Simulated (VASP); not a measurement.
# GdTaO2 (P4/mmm) in VASP: a series of runs

The runs below take GdTaO2 through single point, with PBE.

All numbers are computed with VASP 6.6.1; they aren't measurements. Logs are shortened: lines on timing, memory, paths and dates and some standing lists are left out, and cuts for length are marked.

**1. The cell of the first run**

It takes space group P4/mmm (No. 123, tetragonal). Conventional cell: a = 3.884 Å, b = 3.884 Å, c = 6.732 Å, α = 90.00°, β = 90.00°, γ = 90.00°. Within 4.4 Å of Gd (site symmetry 4/mmm) lie 2 Ta at 3.37 Å and 4 Gd at 3.88 Å and 8 O at 3.89 Å. Ta (site symmetry 4/mmm) has 4 O at 1.94 Å within 2.6 Å. Within 2.6 Å of O (site symmetry mmm) lie 2 Ta at 1.94 Å.

The cell was generated, and may not be a known phase.

**2. Single point, PBE, collinear spin, ferromagnetic start**

File INCAR:

```
SYSTEM = GdTaO2
PREC = Accurate
ENCUT = 520
EDIFF = 1E-6
ISMEAR = 0
SIGMA = 0.1
LREAL = .FALSE.
LASPH = .TRUE.
NELM = 150
ALGO = Normal
ISIF = 2
LWAVE = .FALSE.
LCHARG = .TRUE.
ISPIN = 2
MAGMOM = 7.91 0 0 0
LORBIT = 11
LMAXMIX = 6
GGA = PE
LVHAR = .TRUE.
NBANDS = 32
KPAR = 4
```

File KPOINTS:

```
Automatic mesh
0
G
  12 12 8
  0 0 0
```

File POSCAR:

```
GdTaO2
1.0
    3.8840937199      0.0000000000      0.0000000000
    0.0000000000      3.8840937199      0.0000000000
    0.0000000000      0.0000000000      6.7317142309
Gd Ta O
1 1 2
Direct
    0.5000000000      0.5000000000      0.5000000000
    0.5000000000      0.5000000000      0.0000000000
    0.5000000000      0.0000000000      0.0000000000
    0.0000000000      0.5000000000      0.0000000000
```

Potentials or basis: VASP PAW PBE potentials, release 64 (Gd, Ta_pv, O).

Launch:

```console
> cat potpaw_PBE.64/Gd/POTCAR potpaw_PBE.64/Ta_pv/POTCAR potpaw_PBE.64/O/POTCAR > POTCAR
> mpirun -np 4 vasp_std > vasp.out
```

OUTCAR:

```text
SYSTEM = GdTaO2
   PREC = Accurate
   ENCUT = 520
   EDIFF = 1E-6
   ISMEAR = 0
   LREAL = .FALSE.
   LASPH = .TRUE.
   NELM = 150
   ISIF = 2
   ISPIN = 2
   LORBIT = 11
   GGA = PE

 ion  position               nearest neighbor table
   1  0.500  0.500  0.500-   2 3.37   2 3.37
   2  0.500  0.500  0.000-   3 1.94   4 1.94   3 1.94   4 1.94   1 3.37   1 3.37
   3  0.500  0.000  0.000-   2 1.94   2 1.94
   4  0.000  0.500  0.000-   2 1.94   2 1.94

  LATTYP: Found a simple tetragonal cell.
 ALAT       =     3.8840937199
 C/A-ratio  =     1.7331492792

  Lattice vectors:

 A1 = (   3.8840937199,   0.0000000000,   0.0000000000)
 A2 = (   0.0000000000,   3.8840937199,   0.0000000000)
 A3 = (   0.0000000000,   0.0000000000,   6.7317142309)

Analysis of symmetry for initial positions (statically):
=====================================================================
 Subroutine PRICEL returns:
 Original cell was already a primitive cell.

 Routine SETGRP: Setting up the symmetry group for a
 simple tetragonal supercell.

 Subroutine GETGRP returns: Found 16 space group operations
 (whereof 16 operations were pure point group operations)
 out of a pool of 16 trial point group operations.

The static configuration has the point symmetry D_4h.

Analysis of symmetry for dynamics (positions and initial velocities):
=====================================================================
 Subroutine PRICEL returns:
 Original cell was already a primitive cell.

 Routine SETGRP: Setting up the symmetry group for a
 simple tetragonal supercell.

 Subroutine GETGRP returns: Found 16 space group operations
 (whereof 16 operations were pure point group operations)
 out of a pool of 16 trial point group operations.

The dynamic configuration has the point symmetry D_4h.

Analysis of structural, dynamic, and magnetic symmetry:
=====================================================================
 Subroutine PRICEL returns:
 Original cell was already a primitive cell.

 Routine SETGRP: Setting up the symmetry group for a
 simple tetragonal supercell.

 Subroutine GETGRP returns: Found 16 space group operations
 (whereof 16 operations were pure point group operations)
 out of a pool of 16 trial point group operations.

The overall configuration has the point symmetry D_4h.

 Subroutine INISYM returns: Found 16 space group operations
 (whereof 16 operations are pure point group operations),
 and found     1 'primitive' translations

----------------------------------------------------------------------------------------

                                     Primitive cell

  volume of cell :     101.5559

  direct lattice vectors                    reciprocal lattice vectors
     3.884093720  0.000000000  0.000000000     0.257460317  0.000000000  0.000000000
     0.000000000  3.884093720  0.000000000     0.000000000  0.257460317  0.000000000
     0.000000000  0.000000000  6.731714231     0.000000000  0.000000000  0.148550572

  length of vectors
     3.884093720  3.884093720  6.731714231     0.257460317  0.257460317  0.148550572

  position of ions in fractional coordinates (direct lattice)
     0.500000000  0.500000000  0.500000000
     0.500000000  0.500000000  0.000000000
     0.500000000  0.000000000  0.000000000
     0.000000000  0.500000000  0.000000000

  ion indices of the primitive-cell ions
   primitive index   ion index
                 1           1
                 2           2
                 3           3
                 4           4

----------------------------------------------------------------------------------------

 KPOINTS: Automatic mesh

Automatic generation of k-mesh.
 Grid dimensions read from file:
 generate k-points for:   12   12    8

 Generating k-lattice:

  Cartesian coordinates                     Fractional coordinates (reciprocal lattice)
     0.021455026  0.000000000  0.000000000     0.083333333  0.000000000  0.000000000
     0.000000000  0.021455026  0.000000000     0.000000000  0.083333333  0.000000000
     0.000000000  0.000000000  0.018568822     0.000000000  0.000000000  0.125000000

  Length of vectors
     0.021455026  0.021455026  0.018568822

  Shift w.r.t. Gamma in fractional coordinates (k-lattice)
     0.000000000  0.000000000  0.000000000

 Subroutine IBZKPT returns following result:
 ===========================================

 Found    140 irreducible k-points:

 Following reciprocal coordinates:
            Coordinates               Weight
  0.000000  0.000000  0.000000      1.000000
  0.083333  0.000000  0.000000      4.000000
  0.166667  0.000000  0.000000      4.000000
  0.250000  0.000000  0.000000      4.000000
  0.333333  0.000000  0.000000      4.000000
  0.416667  0.000000  0.000000      4.000000
[... 16 lines left out ...]
  0.333333  0.333333  0.000000      4.000000
  0.416667  0.333333  0.000000      8.000000
 [... further k-points ...]
   k-points           NKPTS =    140   k-points in BZ     NKDIM =    140   number of bands    NBANDS=     32
   number of dos      NEDOS =    301   number of ions     NIONS =      4
   total plane-waves  NPLWV =  45000
   dimension x,y,z NGX =    30 NGY =   30 NGZ =   50
   dimension x,y,z NGXF=    60 NGYF=   60 NGZF=  100
   ions per type =               1   1   2
   NGX,Y,Z   is equivalent  to a cutoff of  12.84, 12.84, 12.35 a.u.
   NGXF,Y,Z  is equivalent  to a cutoff of  25.68, 25.68, 24.70 a.u.
 SYSTEM =  GdTaO2
   PREC   = accura    normal or accurate (medium, high low for compatibility)
   ISTART =      0    job   : 0-new  1-cont  2-samecut
   ICHARG =      2    charge: 1-file 2-atom 10-const
   ISPIN  =      2    spin polarized calculation?
   LNONCOLLINEAR =      F non collinear calculations
   LSORBIT =      F    spin-orbit coupling
   LASPH  =      T    aspherical Exc in radial PAW
   ENCUT  =  520.0 eV  38.22 Ry    6.18 a.u.   7.22  7.22 12.52*2*pi/ulx,y,z
   NELM   =    150;   NELMIN=  2; NELMDL= -5     # of ELM steps
   EDIFF  = 0.1E-05   stopping-criterion for ELM
   LREAL  =      F    real-space projection
   EDIFFG = 0.1E-04   stopping-criterion for IOM
   NSW    =      0    number of steps for IOM
   IBRION =     -1    ionic relax: 0-MD 1-quasi-New 2-CG
   NFREE  =      0    steps in history (QN), initial steepest desc. (CG)
   ISIF   =      2    stress and relaxation
   ISYM   =      2    0-nonsym 1-usesym 2-fastsym
   POTIM  = 0.5000    time-step for ionic-motion
   TEBEG  =    0.0;   TEEND  =   0.0 temperature during run
   PSTRESS=    0.0 pullay stress
   NELECT =      41.0000    total number of electrons
   NUPDOWN=      -1.0000    fix difference up-down
   EMIN   =  10.00;   EMAX   =-10.00  energy-range for DOS
   EFERMI =   0.00;   METHOD = LEGACY
   ISMEAR =     0;   SIGMA  =   0.10  broadening in eV -4-tet -1-fermi 0-gaus
   EFERMI_NEDOS =   21; number of points for ismear=-14 and -15
   IALGO  =     38    algorithm
   IMIX   =      4    mixing-type and parameters
     AMIX     =   0.40;   BMIX     =  1.00
     AMIX_MAG =   1.60;   BMIX_MAG =  1.00
  volume/ion in A,a.u.               =      25.39       171.33
  Fermi-wavevector in a.u.,A,eV,Ry     =   1.209951  2.286476 19.918674  1.463981
  Thomas-Fermi vector in A             =   2.345513
   LORBIT       =     11    0 simple, 1 ext, 2 COOP (PROOUT), +10 PAW based schemes
   GGA     = PE    functional components
   LHFCALC =     F    Hartree Fock is set to
   AEXX    =    0.0000 exact exchange contribution
   IVDW    =     0    specifies the selected vdW correction
   LEPSILON=     F    determine dielectric tensor
   LRPA    =     F    only Hartree local field effects (RPA)
 spin polarized calculation
 Gauss-broadening in eV      SIGMA  =   0.10
  energy-cutoff  :      520.00
  volume of cell :      101.56
 maximum number of plane-waves:      2772
 NGX is ok and might be reduce to    30

 number of electron      41.0000017 magnetization       7.5334838

 Free energy of the ion-electron system (eV)
  ---------------------------------------------------
  ext. energy  EPLUGINS =         0.00000000
  ---------------------------------------------------
  free energy    TOTEN  =       -39.08340115 eV

  energy without entropy =      -39.04966869  energy(sigma->0) =      -39.06653492

 E-fermi :   1.9490     XC(G=0):  -8.6816

 val. band max:        1.9479658658   @ k =   0.3333   0.1667   0.0000
 cond. band min:       1.9514249412   @ k =   0.0000   0.0000   0.3750
 fundamental gap:      0.0034590754
 Fermi energy:         1.9489950828

 spin component 1

 k-point     1 :       0.0000    0.0000    0.0000
  band No.  band energies     occupation
      1     -44.0009      1.00000
      2     -33.8219      1.00000
      3     -33.8219      1.00000
      4     -33.6202      1.00000
      5     -21.4219      1.00000
      6     -21.3914      1.00000
[... 24 lines left out ...]
     31       4.8429      0.00000
     32       4.9541      0.00000

 k-point     2 :       0.0833    0.0000    0.0000
  band No.  band energies     occupation
      1     -44.0004      1.00000
      2     -33.8309      1.00000
      3     -33.8216      1.00000
      4     -33.6199      1.00000
      5     -21.4208      1.00000
      6     -21.4034      1.00000
[... 24 lines left out ...]
     31       4.8518      0.00000
     32       5.0515      0.00000
[... 733 lines left out ...]
     31       6.1178      0.00000
     32       6.5681      0.00000

 k-point    24 :       0.4167    0.3333    0.0000
  band No.  band energies     occupation
      1     -43.9881      1.00000
      2     -33.9403      1.00000
      3     -33.9158      1.00000
      4     -33.6113      1.00000
      5     -21.5420      1.00000
      6     -21.5075      1.00000
[... 24 lines left out ...]
     31       6.4130      0.00000
     32       6.5304      0.00000

 [... further k-points ...]

 spin component 2

 k-point     1 :       0.0000    0.0000    0.0000
  band No.  band energies     occupation
      1     -40.8211      1.00000
      2     -33.8386      1.00000
      3     -33.8386      1.00000
      4     -33.6547      1.00000
      5     -19.1904      1.00000
      6     -18.9822      1.00000
[... 24 lines left out ...]
     31       5.7943      0.00000
     32       6.2955      0.00000

 k-point     2 :       0.0833    0.0000    0.0000
  band No.  band energies     occupation
      1     -40.8204      1.00000
      2     -33.8476      1.00000
      3     -33.8383      1.00000
      4     -33.6543      1.00000
      5     -19.1889      1.00000
      6     -18.9967      1.00000
[... 24 lines left out ...]
     31       5.8728      0.00000
     32       6.1517      0.00000
[... 733 lines left out ...]
     31       6.1373      0.00000
     32       6.9311      0.00000

 k-point    24 :       0.4167    0.3333    0.0000
  band No.  band energies     occupation
      1     -40.8052      1.00000
      2     -33.9568      1.00000
      3     -33.9323      1.00000
      4     -33.6458      1.00000
      5     -19.1618      1.00000
      6     -19.1547      1.00000
[... 24 lines left out ...]
     31       6.5543      0.00000
     32       6.8478      0.00000

 [... further k-points ...]

------------------------ aborting loop because EDIFF is reached ----------------------------------------

  FORCE on cell =-STRESS in cart. coord.  units (eV):
  Direction    XX          YY          ZZ          XY          YZ          ZX
  --------------------------------------------------------------------------------------
  -------------------------------------------------------------------------------------
  Total        0.2496463      0.2496463     -0.1133497      0.0000000      0.0000000      0.0000000
  in kB        3.9384988      3.9384988     -1.7882409      0.0000000      0.0000000      0.0000000
  external PRESSURE =       2.0295856 kB  Pullay stress =       0.0000000 kB

 VOLUME and BASIS-vectors are now :
 -----------------------------------------------------------------------------
  energy-cutoff  :      520.00
  volume of cell :      101.56
      direct lattice vectors                 reciprocal lattice vectors
     3.884093720  0.000000000  0.000000000     0.257460317  0.000000000  0.000000000
     0.000000000  3.884093720  0.000000000     0.000000000  0.257460317  0.000000000
     0.000000000  0.000000000  6.731714231     0.000000000  0.000000000  0.148550572

 POSITION                                       TOTAL-FORCE (eV/Angst)
 -----------------------------------------------------------------------------------
      1.94205      1.94205      3.36586         0.000000      0.000000      0.000000
      1.94205      1.94205      0.00000         0.000000      0.000000      0.000000
      1.94205      0.00000      0.00000         0.000000      0.000000      0.000000
      0.00000      1.94205      0.00000         0.000000      0.000000      0.000000
 -----------------------------------------------------------------------------------
    total drift:                                0.000000      0.000000      0.000000

  FREE ENERGIE OF THE ION-ELECTRON SYSTEM (eV)
  ---------------------------------------------------
  free  energy   TOTEN  =       -39.0834011505 eV

  energy  without entropy=      -39.0496686929  energy(sigma->0) =      -39.06653492

 total charge

# of ion       s       p       d       f       tot
--------------------------------------------------
    1        2.068   5.560   0.417   7.141  15.187
    2        0.409   6.276   2.157   0.000   8.842
    3        1.577   3.489   0.000   0.000   5.066
    4        1.577   3.489   0.000   0.000   5.066
--------------------------------------------------
tot          5.631  18.815   2.574   7.141  34.161

 magnetization (x)

# of ion       s       p       d       f       tot
--------------------------------------------------
    1        0.011  -0.068   0.246   6.656   6.845
    2       -0.004  -0.000  -0.032   0.000  -0.036
    3        0.000   0.003   0.000   0.000   0.003
    4        0.000   0.003   0.000   0.000   0.003
--------------------------------------------------
tot          0.008  -0.062   0.213   6.656   6.816
```

Run time: 11 min. Hardware: 4 MPI ranks of Oxide Virtual Turin-like, shared host; peak memory 0.79 GiB.

What came out:

* Free energy: -39.0834 eV
* Pressure: 0.2 GPa
* Net moment: 7.53 μB per cell
* Site moments: Gd +6.84; Ta -0.04; O +0.00 μB
* Valence electrons inside the program's atomic spheres: Gd 15.19; Ta 8.84; O 5.07

Stress tensor (GPa, compression positive):
```
 0.39  0.00  0.00
 0.00  0.39  0.00
 0.00  0.00 -0.18
```

Levels at points of the mesh, in eV from the Fermi level:
Spin up:
| k point | band 20 | band 21 | band 22 | band 23 | band 24 | band 25 | band 26 | band 27 | band 28 | band 29 |
| --- | --- | --- | --- | --- | --- | --- | --- | --- | --- | --- |
| (0.00, 0.00, 0.00) | -3.74 | -3.44 | -2.77 | -2.77 | -1.73 | -0.63 | 0.04 | 0.04 | 0.77 | 2.32 |
| (0.50, 0.00, 0.00) | -4.06 | -3.72 | -3.59 | -2.57 | -0.88 | 0.21 | 0.39 | 0.41 | 1.61 | 3.04 |
| (0.50, 0.50, 0.00) | -4.94 | -4.94 | -2.00 | -1.88 | -0.93 | 0.89 | 0.89 | 2.60 | 2.60 | 3.82 |
| (0.00, 0.00, 0.50) | -3.48 | -2.77 | -2.77 | -2.58 | -1.63 | -0.55 | 0.39 | 0.39 | 0.64 | 0.78 |
| (0.50, 0.00, 0.50) | -4.22 | -3.72 | -3.60 | -1.10 | -0.98 | -0.01 | 0.53 | 0.61 | 0.66 | 1.60 |
| (0.50, 0.50, 0.50) | -4.89 | -4.89 | -1.88 | -0.99 | -0.53 | 0.44 | 0.48 | 0.48 | 2.89 | 2.89 |
Spin down:
| k point | band 14 | band 15 | band 16 | band 17 | band 18 | band 19 | band 20 | band 21 |
| --- | --- | --- | --- | --- | --- | --- | --- | --- |
| (0.00, 0.00, 0.00) | -3.23 | -2.77 | -2.77 | -0.97 | 0.11 | 0.11 | 0.13 | 0.14 |
| (0.50, 0.00, 0.00) | -3.71 | -3.60 | -2.32 | 0.08 | 0.13 | 0.16 | 0.18 | 0.20 |
| (0.50, 0.50, 0.00) | -5.31 | -1.87 | -1.82 | 0.05 | 0.14 | 0.14 | 0.16 | 0.17 |
| (0.00, 0.00, 0.50) | -2.77 | -2.77 | -1.67 | -1.55 | 0.00 | 0.00 | 0.12 | 0.17 |
| (0.50, 0.00, 0.50) | -3.72 | -3.60 | -1.05 | -0.04 | 0.04 | 0.08 | 0.14 | 0.15 |
| (0.50, 0.50, 0.50) | -5.26 | -1.87 | -0.74 | -0.02 | 0.14 | 0.14 | 0.16 | 0.18 |

Caveat: spin-orbit coupling is left out, which moves the levels of the heavy elements; a cell with one magnetic atom can't hold antiferromagnetic order, which such compounds often take; semilocal functionals describe open f shells poorly, which spoils levels, moments and volumes.

(Part 1 of 2 ends here.)
